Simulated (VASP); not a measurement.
Input of a VASP 6.6.1 run:

The input INCAR:

```
SYSTEM = TiWN2
ALGO = Normal
EDIFF = 1E-6
ENCUT = 600
GGA = PE
GGA_COMPAT = .FALSE.
ISIF = 2
ISMEAR = 0
LASPH = .TRUE.
LCHARG = .FALSE.
LREAL = .FALSE.
LWAVE = .FALSE.
NBANDS = 26
NELM = 120
PREC = Accurate
SIGMA = 0.1
```

KPOINTS

```
k-points
0
G
  18 18 8
  0 0 0
```

Contents of POSCAR:

```
TiWN2
1.0
    2.8549367603      0.0000000000      0.0000000000
   -1.4274683801      2.4724477607      0.0000000000
    0.0000000000      0.0000000000      5.6327565601
Ti W N
1 1 2
Direct
    0.0000000000      0.0000000000      0.0000000000
    0.0000000000      0.0000000000      0.5000000000
    0.3333333333      0.6666666667      0.2431983622
    0.6666666667      0.3333333333      0.7568016378
```

Potentials or basis: VASP PAW PBE potentials, release 64 (Ti_sv, W_sv, N).

Run with:

```sh
$ cat potpaw_PBE.64/Ti_sv/POTCAR potpaw_PBE.64/W_sv/POTCAR potpaw_PBE.64/N/POTCAR > POTCAR
$ mpirun -np 1 vasp_std > vasp.out
```

(1) Estimate the largest force.

(2) Estimate the pressure.

(3) What does it give for the band gap on the k mesh?

## Answers

(1) 0.036 eV/Å.

(2) 0.8 GPa.

(3) zero (bands 18 and 19 overlap by 0.97 eV).

Caveat: spin-orbit coupling is left out, which moves the levels of the heavy elements.

Timing: the PBE single point behind this (4 atoms in its input) took 6.5 min on one MPI rank of virtual AMD Turin. The host was shared with other jobs.
